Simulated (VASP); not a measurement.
# Ta4H (F-43m) in VASP: single point with PBE

Aim: the single point of Ta4H with PBE.

All numbers are computed with VASP 6.6.1; they aren't measurements. Logs are shortened: lines on timing, memory, paths and dates and some standing lists are left out, and cuts for length are marked.

## (1) The cell of the first run

It takes space group F-43m (No. 216, cubic). Conventional cell: a = 7.714 Å, b = 7.714 Å, c = 7.714 Å, α = 90.00°, β = 90.00°, γ = 90.00°. Ta (site symmetry 3m) has 6 Ta at 2.72 to 2.74 Å and 3 H at 3.20 Å within 3.6 Å. Within 4.2 Å of H (site symmetry -43m) lie 12 Ta at 3.20 Å.

## (2) Single point, PBE

File INCAR:

```
SYSTEM = Ta4H
PREC = Accurate
ENCUT = 500
EDIFF = 1E-6
ISMEAR = 0
SIGMA = 0.1
LREAL = .False.
LASPH = .True.
NELM = 120
ALGO = Normal
ISIF = 2
LWAVE = .False.
LCHARG = .False.
GGA = PE
NBANDS = 30
GGA_COMPAT = .False.
```

File KPOINTS:

```
Automatic mesh
0
Gamma
  8 8 8
  0 0 0
```

File POSCAR:

```
Ta4H
1.0
    0.0000000000      3.8569175356      3.8569175356
    3.8569175356      0.0000000000      3.8569175356
    3.8569175356      3.8569175356      0.0000000000
Ta H
4 1
Direct
    0.1254596322      0.6236211035      0.1254596322
    0.1254596322      0.1254596322      0.1254596322
    0.6236211035      0.1254596322      0.1254596322
    0.1254596322      0.1254596322      0.6236211035
    0.5000000000      0.5000000000      0.5000000000
```

Potentials or basis: VASP PAW PBE potentials, release 64 (Ta_pv, H).

On the command line:

```bash
> cat potpaw_PBE.64/Ta_pv/POTCAR potpaw_PBE.64/H/POTCAR > POTCAR
> mpirun -np 1 vasp_std > vasp.out
```

OUTCAR:

```text
SYSTEM = Ta4H
   PREC = Accurate
   ENCUT = 500
   EDIFF = 1E-6
   ISMEAR = 0
   LREAL = .False.
   LASPH = .True.
   NELM = 120
   ISIF = 2
   GGA = PE

 ion  position               nearest neighbor table
   1  0.125  0.624  0.125-   2 2.72   3 2.72   4 2.72   4 2.74   2 2.74   3 2.74
   2  0.125  0.125  0.125-   1 2.72   3 2.72   4 2.72   4 2.74   1 2.74   3 2.74
   3  0.624  0.125  0.125-   1 2.72   2 2.72   4 2.72   2 2.74   4 2.74   1 2.74
   4  0.125  0.125  0.624-   1 2.72   2 2.72   3 2.72   2 2.74   1 2.74   3 2.74
   5  0.500  0.500  0.500-

  LATTYP: Found a face centered cubic cell.
 ALAT       =     7.7138350712

  Lattice vectors:

 A1 = (   0.0000000000,   3.8569175356,   3.8569175356)
 A2 = (   3.8569175356,   0.0000000000,   3.8569175356)
 A3 = (   3.8569175356,   3.8569175356,   0.0000000000)

Analysis of symmetry for initial positions (statically):
=====================================================================
 Subroutine PRICEL returns:
 Original cell was already a primitive cell.

 Routine SETGRP: Setting up the symmetry group for a
 face centered cubic supercell.

 Subroutine GETGRP returns: Found 24 space group operations
 (whereof 24 operations were pure point group operations)
 out of a pool of 48 trial point group operations.

The static configuration has the point symmetry T_d .

Analysis of symmetry for dynamics (positions and initial velocities):
=====================================================================
 Subroutine PRICEL returns:
 Original cell was already a primitive cell.

 Routine SETGRP: Setting up the symmetry group for a
 face centered cubic supercell.

 Subroutine GETGRP returns: Found 24 space group operations
 (whereof 24 operations were pure point group operations)
 out of a pool of 48 trial point group operations.

The dynamic configuration has the point symmetry T_d .

 Subroutine INISYM returns: Found 24 space group operations
 (whereof 24 operations are pure point group operations),
 and found     1 'primitive' translations

----------------------------------------------------------------------------------------

                                     Primitive cell

  volume of cell :     114.7496

  direct lattice vectors                    reciprocal lattice vectors
     0.000000000  3.856917536  3.856917536    -0.129637203  0.129637203  0.129637203
     3.856917536  0.000000000  3.856917536     0.129637203 -0.129637203  0.129637203
     3.856917536  3.856917536  0.000000000     0.129637203  0.129637203 -0.129637203

  length of vectors
     5.454505088  5.454505088  5.454505088     0.224538221  0.224538221  0.224538221

  position of ions in fractional coordinates (direct lattice)
     0.125459632  0.623621103  0.125459632
     0.125459632  0.125459632  0.125459632
     0.623621103  0.125459632  0.125459632
     0.125459632  0.125459632  0.623621103
     0.500000000  0.500000000  0.500000000

  ion indices of the primitive-cell ions
   primitive index   ion index
                 1           1
                 2           2
                 3           3
                 4           4
                 5           5

----------------------------------------------------------------------------------------

 KPOINTS: Automatic mesh

Automatic generation of k-mesh.
 Grid dimensions read from file:
 generate k-points for:    8    8    8

 Generating k-lattice:

  Cartesian coordinates                     Fractional coordinates (reciprocal lattice)
    -0.016204650  0.016204650  0.016204650     0.125000000  0.000000000  0.000000000
     0.016204650 -0.016204650  0.016204650     0.000000000  0.125000000  0.000000000
     0.016204650  0.016204650 -0.016204650     0.000000000  0.000000000  0.125000000

  Length of vectors
     0.028067278  0.028067278  0.028067278

  Shift w.r.t. Gamma in fractional coordinates (k-lattice)
     0.000000000  0.000000000  0.000000000

 Subroutine IBZKPT returns following result:
 ===========================================

 Found     29 irreducible k-points:

 Following reciprocal coordinates:
            Coordinates               Weight
  0.000000  0.000000  0.000000      1.000000
  0.125000  0.000000  0.000000      8.000000
  0.250000  0.000000  0.000000      8.000000
  0.375000  0.000000  0.000000      8.000000
  0.500000  0.000000  0.000000      4.000000
  0.125000  0.125000  0.000000      6.000000
[... 16 lines left out ...]
  0.500000  0.250000  0.125000     48.000000
 -0.375000  0.250000  0.125000     24.000000
 [... further k-points ...]
   k-points           NKPTS =     29   k-points in BZ     NKDIM =     29   number of bands    NBANDS=     30
   number of dos      NEDOS =    301   number of ions     NIONS =      5
   total plane-waves  NPLWV =  64000
   dimension x,y,z NGX =    40 NGY =   40 NGZ =   40
   dimension x,y,z NGXF=    80 NGYF=   80 NGZF=   80
   ions per type =               4   1
   NGX,Y,Z   is equivalent  to a cutoff of  12.19, 12.19, 12.19 a.u.
   NGXF,Y,Z  is equivalent  to a cutoff of  24.38, 24.38, 24.38 a.u.
 SYSTEM =  Ta4H
   PREC   = accura    normal or accurate (medium, high low for compatibility)
   ISTART =      0    job   : 0-new  1-cont  2-samecut
   ICHARG =      2    charge: 1-file 2-atom 10-const
   ISPIN  =      1    spin polarized calculation?
   LNONCOLLINEAR =      F non collinear calculations
   LSORBIT =      F    spin-orbit coupling
   LASPH  =      T    aspherical Exc in radial PAW
   ENCUT  =  500.0 eV  36.75 Ry    6.06 a.u.   9.94  9.94  9.94*2*pi/ulx,y,z
   NELM   =    120;   NELMIN=  2; NELMDL= -5     # of ELM steps
   EDIFF  = 0.1E-05   stopping-criterion for ELM
   LREAL  =      F    real-space projection
   EDIFFG = 0.1E-04   stopping-criterion for IOM
   NSW    =      0    number of steps for IOM
   IBRION =     -1    ionic relax: 0-MD 1-quasi-New 2-CG
   NFREE  =      0    steps in history (QN), initial steepest desc. (CG)
   ISIF   =      2    stress and relaxation
   ISYM   =      2    0-nonsym 1-usesym 2-fastsym
   POTIM  = 0.5000    time-step for ionic-motion
   TEBEG  =    0.0;   TEEND  =   0.0 temperature during run
   PSTRESS=    0.0 pullay stress
   NELECT =      45.0000    total number of electrons
   NUPDOWN=      -1.0000    fix difference up-down
   EMIN   =  10.00;   EMAX   =-10.00  energy-range for DOS
   EFERMI =   0.00;   METHOD = LEGACY
   ISMEAR =     0;   SIGMA  =   0.10  broadening in eV -4-tet -1-fermi 0-gaus
   EFERMI_NEDOS =   21; number of points for ismear=-14 and -15
   IALGO  =     38    algorithm
   IMIX   =      4    mixing-type and parameters
     AMIX     =   0.40;   BMIX     =  1.00
     AMIX_MAG =   1.60;   BMIX_MAG =  1.00
  volume/ion in A,a.u.               =      22.95       154.87
  Fermi-wavevector in a.u.,A,eV,Ry     =   1.198290  2.264440 19.536595  1.435899
  Thomas-Fermi vector in A             =   2.334183
   LORBIT       =      0    0 simple, 1 ext, 2 COOP (PROOUT), +10 PAW based schemes
   GGA     = PE    functional components
   LHFCALC =     F    Hartree Fock is set to
   AEXX    =    0.0000 exact exchange contribution
   IVDW    =     0    specifies the selected vdW correction
   LEPSILON=     F    determine dielectric tensor
   LRPA    =     F    only Hartree local field effects (RPA)
 non-spin polarized calculation
 Gauss-broadening in eV      SIGMA  =   0.10
  energy-cutoff  :      500.00
  volume of cell :      114.75
 maximum number of plane-waves:      2936
   NGX = 19   NGY = 19   NGZ = 19

 number of electron      45.0000010 magnetization

 Free energy of the ion-electron system (eV)
  ---------------------------------------------------
  ext. energy  EPLUGINS =         0.00000000
  ---------------------------------------------------
  free energy    TOTEN  =       -40.62535963 eV

  energy without entropy =      -40.58602989  energy(sigma->0) =      -40.60569476

 E-fermi :   2.2785     XC(G=0): -10.0743

 val. band max:        2.2702512206   @ k =  -0.3750   0.3750   0.0000
 cond. band min:       2.2865650122   @ k =  -0.3750   0.1250   0.0000
 fundamental gap:      0.0163137916
 Fermi energy:         2.2785201806

 k-point     1 :       0.0000    0.0000    0.0000
  band No.  band energies     occupation
      1     -32.9532      2.00000
      2     -32.2808      2.00000
      3     -32.2808      2.00000
      4     -32.2808      2.00000
      5     -32.0744      2.00000
      6     -32.0744      2.00000
[... 22 lines left out ...]
     29       6.0650      0.00000
     30       6.1334      0.00000

 k-point     2 :       0.1250    0.0000    0.0000
  band No.  band energies     occupation
      1     -32.9110      2.00000
      2     -32.2682      2.00000
      3     -32.2617      2.00000
      4     -32.2617      2.00000
      5     -32.0642      2.00000
      6     -32.0642      2.00000
[... 22 lines left out ...]
     29       5.7776      0.00000
     30       5.9822      0.00000

 k-point     3 :       0.2500    0.0000    0.0000
  band No.  band energies     occupation
      1     -32.8041      2.00000
      2     -32.2200      2.00000
      3     -32.2200      2.00000
      4     -32.2190      2.00000
      5     -32.0226      2.00000
      6     -32.0226      2.00000
[... 22 lines left out ...]
     29       5.0716      0.00000
     30       5.9155      0.00000

 k-point     4 :       0.3750    0.0000    0.0000
  band No.  band energies     occupation
      1     -32.6947      2.00000
      2     -32.1897      2.00000
      3     -32.1897      2.00000
      4     -32.1002      2.00000
      5     -31.9297      2.00000
      6     -31.9297      2.00000
[... 616 lines left out ...]
     29       4.8714      0.00000
     30       5.3034      0.00000

 k-point    23 :       0.5000    0.2500    0.1250
  band No.  band energies     occupation
      1     -32.5848      2.00000
      2     -32.2047      2.00000
      3     -32.1212      2.00000
      4     -32.0937      2.00000
      5     -31.9668      2.00000
      6     -31.8257      2.00000
[... 22 lines left out ...]
     29       4.5508      0.00000
     30       5.1418      0.00000

 k-point    24 :      -0.3750    0.2500    0.1250
  band No.  band energies     occupation
      1     -32.5341      2.00000
      2     -32.1744      2.00000
      3     -32.0888      2.00000
      4     -32.0184      2.00000
      5     -31.9842      2.00000
      6     -31.8277      2.00000
[... 22 lines left out ...]
     29       4.3895      0.00000
     30       5.0460      0.00000

 [... further k-points ...]

------------------------ aborting loop because EDIFF is reached ----------------------------------------

  FORCE on cell =-STRESS in cart. coord.  units (eV):
  Direction    XX          YY          ZZ          XY          YZ          ZX
  --------------------------------------------------------------------------------------
  -------------------------------------------------------------------------------------
  Total        0.0271931      0.0271931      0.0271931      0.0000000      0.0000000      0.0000000
  in kB        0.3796810      0.3796810      0.3796810      0.0000000      0.0000000      0.0000000
  external PRESSURE =       0.3796810 kB  Pullay stress =       0.0000000 kB

 VOLUME and BASIS-vectors are now :
 -----------------------------------------------------------------------------
  energy-cutoff  :      500.00
  volume of cell :      114.75
      direct lattice vectors                 reciprocal lattice vectors
     0.000000000  3.856917536  3.856917536    -0.129637203  0.129637203  0.129637203
     3.856917536  0.000000000  3.856917536     0.129637203 -0.129637203  0.129637203
     3.856917536  3.856917536  0.000000000     0.129637203  0.129637203 -0.129637203

 POSITION                                       TOTAL-FORCE (eV/Angst)
 -----------------------------------------------------------------------------------
      2.88914      0.96777      2.88914         0.002058     -0.002058      0.002058
      0.96777      0.96777      0.96777        -0.002058     -0.002058     -0.002058
      0.96777      2.88914      2.88914        -0.002058      0.002058      0.002058
      2.88914      2.88914      0.96777         0.002058      0.002058     -0.002058
      3.85692      3.85692      3.85692        -0.000000     -0.000000     -0.000000
 -----------------------------------------------------------------------------------
    total drift:                               -0.000000     -0.000000     -0.000000

  FREE ENERGIE OF THE ION-ELECTRON SYSTEM (eV)
  ---------------------------------------------------
  free  energy   TOTEN  =       -40.6253596305 eV

  energy  without entropy=      -40.5860298903  energy(sigma->0) =      -40.60569476
```

Wall time 89 s (1 thread of Intel Xeon 8481C, shared host); peak memory 0.28 GiB.

What came out:

| Property | Result |
| --- | --- |
| Free energy | -40.6254 eV |
| Pressure | 0.0 GPa |
| Largest force | 0.004 eV/Å |
| Band gap on the k mesh | zero (an odd number of electrons rules out a gap without spin polarisation) |

Forces on the atoms (eV/Å):
```
Ta   0.002 -0.002  0.002
Ta  -0.002 -0.002 -0.002
Ta  -0.002  0.002  0.002
Ta   0.002  0.002 -0.002
H    0.000  0.000  0.000
```

Caveat: spin-orbit coupling is left out, which moves the levels of the heavy elements.
